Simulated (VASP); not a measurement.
# Hg (Pm-3n) in VASP: further runs, part 2 of 2

VASP 6.6.1. Earlier steps stand in the parts before.

### 3 Single point, PBE

This run uses another cell than the first one, of 32.14 Å³/atom.

INCAR reads:

```
  ALGO = Normal
  EDIFF = 1E-6
  ENCUT = 520
  GGA = PE
  ISIF = 2
  ISMEAR = 0
  LASPH = T
  LCHARG = F
  LREAL = F
  LWAVE = F
  NBANDS = 58
  NELM = 60
  PREC = Accurate
  SIGMA = 0.1
```

KPOINTS reads:

```
k-points
0
Gamma
  4 4 4
```

POSCAR reads:

```
Hg
1.0
    6.3589066570      0.0000000000      0.0000000000
    0.0000000000      6.3589066570      0.0000000000
    0.0000000000      0.0000000000      6.3589066570
Hg
8
Direct
    0.5000000000      0.5000000000      0.5000000000
    0.0000000000      0.0000000000      0.0000000000
    0.2500000000      0.0000000000      0.5000000000
    0.5000000000      0.2500000000      0.0000000000
    0.5000000000      0.7500000000      0.0000000000
    0.7500000000      0.0000000000      0.5000000000
    0.0000000000      0.5000000000      0.7500000000
    0.0000000000      0.5000000000      0.2500000000
```

Potentials or basis: VASP PAW PBE potentials, release 64 (Hg).

The run is started by

```sh
$ cat potpaw_PBE.64/Hg/POTCAR > POTCAR
$ mpirun -np 1 vasp_std > vasp.out
```

OUTCAR:

```text
EDIFF = 1E-6
   ENCUT = 520
   GGA = PE
   ISIF = 2
   ISMEAR = 0
   LASPH = T
   LREAL = F
   NELM = 60
   PREC = Accurate

 ion  position               nearest neighbor table
   1  0.500  0.500  0.500-   3 3.55   4 3.55   5 3.55   6 3.55   7 3.55   8 3.55   4 3.55   5 3.55
                             3 3.55   6 3.55   7 3.55   8 3.55
   2  0.000  0.000  0.000-   3 3.55   4 3.55   5 3.55   6 3.55   7 3.55   8 3.55   3 3.55   6 3.55
                             7 3.55   8 3.55   4 3.55   5 3.55
   3  0.250  0.000  0.500-   6 3.18   6 3.18   1 3.55   2 3.55   1 3.55   2 3.55
   4  0.500  0.250  0.000-   5 3.18   5 3.18   1 3.55   1 3.55   2 3.55   2 3.55
   5  0.500  0.750  0.000-   4 3.18   4 3.18   1 3.55   1 3.55   2 3.55   2 3.55
   6  0.750  0.000  0.500-   3 3.18   3 3.18   1 3.55   2 3.55   1 3.55   2 3.55
   7  0.000  0.500  0.750-   8 3.18   8 3.18   1 3.55   2 3.55   2 3.55   1 3.55
   8  0.000  0.500  0.250-   7 3.18   7 3.18   1 3.55   2 3.55   2 3.55   1 3.55

  LATTYP: Found a simple cubic cell.
 ALAT       =     6.3589066570

  Lattice vectors:

 A1 = (   6.3589066570,   0.0000000000,   0.0000000000)
 A2 = (   0.0000000000,   6.3589066570,   0.0000000000)
 A3 = (   0.0000000000,   0.0000000000,   6.3589066570)

Analysis of symmetry for initial positions (statically):
=====================================================================
 Subroutine PRICEL returns:
 Original cell was already a primitive cell.

 Routine SETGRP: Setting up the symmetry group for a
 simple cubic supercell.

 Subroutine GETGRP returns: Found 48 space group operations
 (whereof 24 operations were pure point group operations)
 out of a pool of 48 trial point group operations.

The static configuration has the point symmetry T_h .
 The point group associated with its full space group is O_h .

Analysis of symmetry for dynamics (positions and initial velocities):
=====================================================================
 Subroutine PRICEL returns:
 Original cell was already a primitive cell.
[... 131 lines left out ...]
   GGA     = PE    functional components
   LHFCALC =     F    Hartree Fock is set to
   AEXX    =    0.0000 exact exchange contribution
   IVDW    =     0    specifies the selected vdW correction
   LEPSILON=     F    determine dielectric tensor
   LRPA    =     F    only Hartree local field effects (RPA)
 non-spin polarized calculation
 Gauss-broadening in eV      SIGMA  =   0.10
  energy-cutoff  :      520.00
  volume of cell :      257.13
 maximum number of plane-waves:      6968
 NGX is ok and might be reduce to    48

 number of electron      96.0000028 magnetization

 Free energy of the ion-electron system (eV)
  ---------------------------------------------------
  ext. energy  EPLUGINS =         0.00000000
  ---------------------------------------------------
  free energy    TOTEN  =        -1.45641493 eV

  energy without entropy =       -1.45641488  energy(sigma->0) =       -1.45641490

 E-fermi :   0.5122     XC(G=0):  -9.2000

 val. band max:        0.1883185642   @ k =   0.0000   0.0000   0.0000
 cond. band min:       0.8616268933   @ k =   0.5000   0.0000   0.0000
 fundamental gap:      0.6733083292
 Fermi energy:         0.5121853022

 k-point     1 :       0.0000    0.0000    0.0000
  band No.  band energies     occupation
      1      -6.3692      2.00000
      2      -6.2228      2.00000
      3      -6.2228      2.00000
      4      -5.8767      2.00000
      5      -5.8251      2.00000
      6      -5.8251      2.00000
[... 599 lines left out ...]
     57       7.0129      0.00000
     58       7.0129      0.00000

------------------------ aborting loop because EDIFF is reached ----------------------------------------

  FORCE on cell =-STRESS in cart. coord.  units (eV):
  Direction    XX          YY          ZZ          XY          YZ          ZX
  --------------------------------------------------------------------------------------
  -------------------------------------------------------------------------------------
  Total       -0.1955311     -0.1955311     -0.1955311      0.0000000     -0.0000000     -0.0000000
  in kB       -1.2183696     -1.2183696     -1.2183696      0.0000000     -0.0000000     -0.0000000
  external PRESSURE =      -1.2183696 kB  Pullay stress =       0.0000000 kB

 VOLUME and BASIS-vectors are now :
 -----------------------------------------------------------------------------
  energy-cutoff  :      520.00
  volume of cell :      257.13
      direct lattice vectors                 reciprocal lattice vectors
     6.358906657  0.000000000  0.000000000     0.157259739  0.000000000  0.000000000
     0.000000000  6.358906657  0.000000000     0.000000000  0.157259739  0.000000000
     0.000000000  0.000000000  6.358906657     0.000000000  0.000000000  0.157259739

 POSITION                                       TOTAL-FORCE (eV/Angst)
 -----------------------------------------------------------------------------------
      3.17945      3.17945      3.17945         0.000000      0.000000      0.000000
      0.00000      0.00000      0.00000         0.000000      0.000000      0.000000
      1.58973      0.00000      3.17945        -0.000000     -0.000000     -0.000000
      3.17945      1.58973      0.00000        -0.000000      0.000000     -0.000000
      3.17945      4.76918      0.00000         0.000000     -0.000000      0.000000
      4.76918      0.00000      3.17945         0.000000      0.000000      0.000000
      0.00000      3.17945      4.76918         0.000000      0.000000     -0.000000
      0.00000      3.17945      1.58973        -0.000000     -0.000000      0.000000
 -----------------------------------------------------------------------------------
    total drift:                                0.000000     -0.000000      0.000000

  FREE ENERGIE OF THE ION-ELECTRON SYSTEM (eV)
  ---------------------------------------------------
  free  energy   TOTEN  =        -1.4564149293 eV

  energy  without entropy=       -1.4564148785  energy(sigma->0) =       -1.45641490
```

OSZICAR:

```text
N       E                     dE             d eps       ncg     rms          rms(c)
DAV:   1     0.767297447279E+03    0.76730E+03   -0.46747E+04  1160   0.154E+03
DAV:   2     0.337876633999E+02   -0.73351E+03   -0.69938E+03  1190   0.396E+02
DAV:   3    -0.114361153264E+01   -0.34931E+02   -0.33981E+02  1290   0.850E+01
DAV:   4    -0.152401097837E+01   -0.38040E+00   -0.37964E+00  1230   0.703E+00
DAV:   5    -0.152540111959E+01   -0.13901E-02   -0.13899E-02  1250   0.470E-01    0.410E+00
DAV:   6    -0.145646177317E+01    0.68939E-01   -0.21782E-01  1204   0.273E+00    0.327E+00
DAV:   7    -0.145492116481E+01    0.15406E-02   -0.39794E-02  1192   0.965E-01    0.147E+00
DAV:   8    -0.145622580771E+01   -0.13046E-02   -0.51326E-03  1184   0.458E-01    0.101E-01
DAV:   9    -0.145635645265E+01   -0.13064E-03   -0.24727E-04  1264   0.900E-02    0.421E-02
DAV:  10    -0.145641486618E+01   -0.58414E-04   -0.94578E-05  1180   0.561E-02    0.488E-03
DAV:  11    -0.145641492932E+01   -0.63133E-07   -0.98379E-07   770   0.491E-03
   1 F= -.14564149E+01 E0= -.14564149E+01  d E =-.508623E-07
```

Run time: 54 s. Hardware: 1 thread of AMD EPYC 9R45 (Zen 5), shared host; peak memory 0.33 GiB.

What came out:

```yaml
Free_energy: -1.4564 eV
Pressure: -0.1 GPa
Band_gap_on_the_k_mesh: 0.67 eV (least direct gap 1.01 eV)
```

Caveat: spin-orbit coupling is left out, which moves the levels of the heavy elements. A k mesh can miss the band edges.
